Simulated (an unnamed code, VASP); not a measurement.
One calculation of Al12H, two programs

File INCAR:

```
SYSTEM = Al12H
PREC     = Accurate       ! precision mode
ENCUT    = 520            ! plane-wave cutoff, eV
EDIFF    = 1E-6           ! SCF threshold, eV
ISMEAR   = 0              ! smearing method
SIGMA    = 0.1            ! smearing width, eV
LREAL    = .False.        ! projectors in reciprocal space
LASPH    = .True.         ! aspherical terms in the spheres
NELM     = 80             ! most SCF steps
ALGO     = Normal         ! electronic algorithm
ISIF     = 2              ! what is computed and relaxed
LWAVE    = .False.        ! write WAVECAR
LCHARG   = .True.         ! write CHGCAR
LDIPOL   = .True.       
IDIPOL   = 3            
DIPOL    = 0.5 0.5 0.310
GGA      = PE             ! functional
IVDW     = 12             ! dispersion correction
LELF     = .True.         ! ELF
LVHAR    = .True.       
LVACPOTAV= .True.       
NBANDS   = 30             ! bands
```

Contents of KPOINTS:

```
Automatic mesh
0
Gamma
  6 6 1
  0 0 0
```

The input POSCAR:

```
Al12H
1.0
    5.6314608525      0.0000000000      0.0000000000
   -2.8157304263      4.8769881587      0.0000000000
    0.0000000000      0.0000000000     21.5684292007
Al H
12 1
Direct
    0.3333333333      0.1666666667      0.1854562501
    0.3333333333      0.6666666667      0.1854562501
    0.8333333333      0.1666666667      0.1854562501
    0.8333333333      0.6666666667      0.1854562501
    0.1666666667      0.3333333333      0.2913950739
    0.1666666667      0.8333333333      0.2913950739
    0.6666666667      0.3333333333      0.2913950739
    0.6666666667      0.8333333333      0.2913950739
    0.0000000000      0.0000000000      0.3972671872
    0.0000000000      0.5000000000      0.3972671872
    0.5000000000      0.0000000000      0.3972671872
    0.5000000000      0.5000000000      0.3972671872
    0.3333333333      0.1666666667      0.5363593748
```

Input for the unnamed code:

```yaml
crystal:
  lattice:
    - [5.6314608525, 0.0, 0.0]
    - [-2.8157304263, 4.8769881587, 0.0]
    - [0.0, 0.0, 21.5684292007]
  atoms:
    - { symbol: Al, position: [0.3333333333, 0.1666666667, 0.1854562501] }
    - { symbol: Al, position: [0.3333333333, 0.6666666667, 0.1854562501] }
    - { symbol: Al, position: [0.8333333333, 0.1666666667, 0.1854562501] }
    - { symbol: Al, position: [0.8333333333, 0.6666666667, 0.1854562501] }
    - { symbol: Al, position: [0.1666666667, 0.3333333333, 0.2913950739] }
    - { symbol: Al, position: [0.1666666667, 0.8333333333, 0.2913950739] }
    - { symbol: Al, position: [0.6666666667, 0.3333333333, 0.2913950739] }
    - { symbol: Al, position: [0.6666666667, 0.8333333333, 0.2913950739] }
    - { symbol: Al, position: [0.0, 0.0, 0.3972671872] }
    - { symbol: Al, position: [0.0, 0.5, 0.3972671872] }
    - { symbol: Al, position: [0.5, 0.0, 0.3972671872] }
    - { symbol: Al, position: [0.5, 0.5, 0.3972671872] }
    - { symbol: H, position: [0.3333333333, 0.1666666667, 0.5363593748] }
basis:
  ecutwfc: 420
kpoints:
  mp_grid: { grid: [6, 6, 1] }
hamiltonian:
  xc: pbe
  pseudopotentials: { kind: paw, paw: { folder: soft_1 } }
  dispersion: d3bj
scf:
  occupations: { method: gaussian, width: 0.1 }
output:
  forces: true
  eigenvalues: true
efield:
  axis: 3
  dipole_correction: true
  ramp_width: 0.04
```

Alike in both runs: task single point; functional PBE; dispersion D3(BJ); k mesh 6 × 6 × 1; occupations gaussian, width 0.1 eV; no spin polarisation.

```csv
,VASP,unnamed code
version,VASP 6.6.1,unnamed code
potentials or method,"VASP PAW PBE potentials, release 64 (Al, H)","scalar-relativistic, plane waves, PAW"
plane-wave cutoff (eV),520,420
valence electrons in the cell,37,37
```

```tsv
	VASP	unnamed code	unnamed code less VASP
gap on the k mesh at the Fermi level (eV)	none	none	-
rms of the force components (eV/Å)	0.187	0.187	+0.0002
work function, face that differs most (eV)	3.95	3.95	-0.002
```

Atom by atom the forces differ by 0.000 eV/Å (rms over components). A gap of «none» marks a metal or a gap that the smearing closes.

Time and hardware:

|  | unnamed code | VASP |
| --- | --- | --- |
| wall time | 11 s | not given |
| run on | 1 thread | 1 core |
| processor | Intel Xeon Platinum 8259CL (Skylake/Cascade Lake) | AMD EPYC 7R13 (Zen 3) |
| launch command | `dft run input.yaml --threads 1 --pin off --max-ram 3072MiB --backend cpu --events-out ev --progress --plain --runs-dir out` | `mpirun -np 1 vasp_std > vasp.out` |

Each time is that of a single run on a shared host, so it is rough. A run may also have computed things that aren't shown. The unnamed code was a development build.
